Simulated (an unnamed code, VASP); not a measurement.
# FeGe: VASP beside the unnamed code

```
CELL_PARAMETERS angstrom
4.39869 0.00000 0.00000
0.00000 4.39869 0.00000
0.00000 0.00000 4.39869
ATOMIC_POSITIONS crystal
Fe 0.14019 0.14019 0.14019
Fe 0.35981 0.85981 0.64019
Fe 0.64019 0.35981 0.85981
Fe 0.85981 0.64019 0.35981
Ge 0.84110 0.84110 0.84110
Ge 0.65890 0.15890 0.34110
Ge 0.34110 0.65890 0.15890
Ge 0.15890 0.34110 0.65890
```

Alike in both runs: functional PBE; k mesh 10 × 10 × 10; occupations gaussian, width 0.03 eV; no spin polarisation.

The unnamed code relaxed the structure, and its values are those at the end. VASP's run is a single point on that final structure, the one shown.

|  | VASP | unnamed code |
| --- | --- | --- |
| version | VASP 6.6.1 | unnamed code |
| potentials or method | VASP PAW PBE potentials, release 64 (Fe, Ge_d) | scalar-relativistic, plane waves, PAW |
| plane-wave cutoff (eV) | 520 | 500 |
| valence electrons in the cell | 88 | 120 |

```csv
,VASP,unnamed code,unnamed code less VASP
gap on the k mesh at the Fermi level (eV),0.10,0.11,+0.003
least direct gap on the mesh (eV),0.14,0.14,+0.003
rms of the force components (eV/Å),0.015,0.000,-0.0149
```

VASP's potentials hold 88 valence electrons a cell and the unnamed code's 120, so a difference there can come from the potentials and not from the codes. The unnamed code's warnings: stress scf threshold loose.

Cost of the runs:

|  | VASP | unnamed code |
| --- | --- | --- |
| wall time | not given | 88 s |
| run on | 1 core | 4 threads |
| processor | Intel Xeon 8259CL | Arm Neoverse V1 |
| launch command | `mpirun -np 1 vasp_std > vasp.out` | `dft run input.yaml --threads 4 --pin off --max-ram 10240MiB --backend cpu --events-out ev --progress --plain --runs-dir out` |

Each time is that of a single run on a shared host, so it is rough. The unnamed code's time covers its whole relaxation, of 5 steps. The unnamed code was a development build. These times show the scale of the cost.
